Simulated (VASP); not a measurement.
Input of a VASP 6.6.1 run:

The input INCAR:

```
ALGO = Normal ; DIPOL = 0.5 0.5 0.333
EDIFF = 1E-6 ; ENCUT = 420
GGA = PE ; GGA_COMPAT = False
IDIPOL = 3 ; ISIF = 2
ISMEAR = 0 ; LASPH = True
LCHARG = True ; LDIPOL = True
LELF = True ; LREAL = False
LVACPOTAV = True ; LVHAR = True
LWAVE = False ; NBANDS = 11
NELM = 120 ; NELMDL = -8
PREC = Accurate ; SIGMA = 0.01
```

KPOINTS

```
k-points
0
Gamma
  9 9 1
```

File POSCAR:

```
BP
1.0
    3.2037500377      0.0000000000      0.0000000000
   -1.6018750188      2.7745289200      0.0000000000
    0.0000000000      0.0000000000     24.6000000000
B P
1 1
Direct
    0.3333333333      0.6666666667      0.3333333333
    0.6666666667      0.3333333333      0.3333333333
```

Potentials or basis: VASP PAW PBE potentials, release 64 (B, P).

The run is started by

```console
$ cat potpaw_PBE.64/B/POTCAR potpaw_PBE.64/P/POTCAR > POTCAR
$ mpirun -np 1 vasp_std > vasp.out
```

**Question.** What does it give for the band gap on the k mesh?

**Answer.** 0.90 eV.

The PBE single point behind this (2 atoms in its input) took 38 s of wall time on one MPI rank of Intel Xeon 8481C. The host was shared with other jobs, which can slow a run.
